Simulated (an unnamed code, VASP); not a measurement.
# Two plane-wave programs on Cd3Mo

INCAR

```
ALGO = Normal
EDIFF = 1E-7
EDIFFG = -0.04
ENCUT = 500
GGA = PE
GGA_COMPAT = F
IBRION = 2
ISIF = 3
ISMEAR = 0
LASPH = T
LCHARG = F
LREAL = F
LWAVE = F
NELM = 120
NELMIN = 4
NSW = 90
PREC = Accurate
SIGMA = 0.1
```

The input KPOINTS:

```
k-points
0
Gamma
  3 3 4
```

Contents of POSCAR:

```
Cd3Mo
1.0
    6.3152962196      0.0000000000      0.0000000000
   -3.1576481098      5.4692069586      0.0000000000
    0.0000000000      0.0000000000      5.0689996179
Cd Mo
6 2
Direct
    0.8330000000      0.6660000000      0.2500000000
    0.1670000000      0.8330000000      0.7500000000
    0.3340000000      0.1670000000      0.2500000000
    0.1670000000      0.3340000000      0.7500000000
    0.8330000000      0.1670000000      0.2500000000
    0.6660000000      0.8330000000      0.7500000000
    0.3333333333      0.6666666667      0.2500000000
    0.6666666667      0.3333333333      0.7500000000
```

Input for the unnamed code:

```yaml
crystal:
  lattice:
    - [6.3152962196, 0.0, 0.0]
    - [-3.1576481098, 5.4692069586, 0.0]
    - [0.0, 0.0, 5.0689996179]
  atoms:
    - { symbol: Cd, position: [0.833, 0.666, 0.25] }
    - { symbol: Cd, position: [0.167, 0.833, 0.75] }
    - { symbol: Cd, position: [0.334, 0.167, 0.25] }
    - { symbol: Cd, position: [0.167, 0.334, 0.75] }
    - { symbol: Cd, position: [0.833, 0.167, 0.25] }
    - { symbol: Cd, position: [0.666, 0.833, 0.75] }
    - { symbol: Mo, position: [0.3333333333, 0.6666666667, 0.25] }
    - { symbol: Mo, position: [0.6666666667, 0.3333333333, 0.75] }
basis:
  ecutwfc: 420
kpoints:
  mp_grid: { grid: [3, 3, 4] }
hamiltonian:
  xc: pbe
scf:
  occupations: { method: gaussian, width: 0.1 }
  lower_state_search: "off"
output:
  forces: true
  stress: true
  eigenvalues: true
relax:
  adjacent_minimum: "off"
  f_tol: 0.04
  max_steps: 70
  cell: { stress_tol: 0.4 }
```

Alike in both runs: task relaxation of cell and atoms; functional PBE; k mesh 3 × 3 × 4; occupations gaussian, width 0.1 eV; no spin polarisation.

|  | VASP | unnamed code |
| --- | --- | --- |
| version | VASP 6.6.1 | unnamed code |
| potentials or method | VASP PAW PBE potentials, release 64 (Cd, Mo_sv) | scalar-relativistic, plane waves, PAW |
| plane-wave cutoff (eV) | 500 | 420 |
| valence electrons in the cell | 100 | 148 |

VASP gave:

| Item | Value |
| --- | --- |
| gap on the k mesh at the Fermi level, each at its own relaxed structure (eV) | none |
| relaxed volume (Å³/atom) | 19.41 |
| relaxed length of the cell vector where the two differ most in proportion (Å) | 4.989 |

Task: What did the unnamed code give for the same quantities?

Result: gap on the k mesh at the Fermi level, each at its own relaxed structure (eV): none; relaxed volume (Å³/atom): 19.34; relaxed length of the cell vector where the two differ most in proportion (Å): 4.973.

A gap of «none» marks a metal or a gap that the smearing closes. VASP's potentials hold 100 valence electrons a cell and the unnamed code's 148, so a difference there can come from the potentials and not from the codes.

The k mesh is coarse, so the values compare programs but aren't converged.

Time and hardware:

|  | unnamed code | VASP |
| --- | --- | --- |
| wall time | 41 s | not given |
| run on | 1 thread | 1 core |
| processor | Arm Neoverse V2 | Intel Xeon Platinum 8259CL (Skylake/Cascade Lake) |
| launch command | `dft run input.yaml --threads 1 --pin off --max-ram 2560MiB --backend cpu --events-out ev --progress --plain --runs-dir out` | `mpirun -np 1 vasp_std > vasp.out` |

Each time is that of a single run on a shared host, so it is rough. The unnamed code's time covers its whole relaxation, of 5 steps. The unnamed code was a development build. These times show the scale of the cost.
